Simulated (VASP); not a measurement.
## Li2Se: single point with PBE

Crystal: Li2Se.

```xyz
3
Lattice="0.0000 2.9935 2.9935 2.9935 0.0000 2.9935 2.9935 2.9935 0.0000" Properties=species:S:1:pos:R:3 pbc="T T T"
Se    0.0000    0.0000    0.0000
Li    1.4968    1.4968    1.4968
Li    4.4903    4.4903    4.4903
```

- Program: VASP 6.6.1
- Task: single point
- Functional: PBE
- Potentials or basis: VASP PAW PBE potentials, release 64 (Se, Li_sv)
- Cutoff: 750 eV
- k mesh: 4 × 4 × 4
- Occupations: gaussian, width 0.01 eV
- Spin: no spin polarisation

```
Pressure               : 0.3 GPa
Band gap on the k mesh : 2.96 eV (least direct gap 3.42 eV)
```

Levels at points of the mesh, in eV from the valence-band top:
```tsv
k point	band 4	band 5	band 6	band 7	band 8	band 9
(0.00, 0.00, 0.00)	0.00	0.00	0.00	3.42	5.62	5.62
(0.50, 0.00, 0.00)	-2.93	-0.53	-0.53	5.14	5.96	5.96
(0.50, 0.50, 0.00)	-2.30	-1.46	-1.46	2.96	6.18	10.37
```

Run time: 31 s on 1 thread of Intel Xeon 8259CL (shared host), peak memory 0.23 GiB.

Caveat: the k points lie up to 0.45 Å⁻¹ apart; the structure was generated, so it needn't be the stable form of Li2Se. A k mesh can miss the band edges.
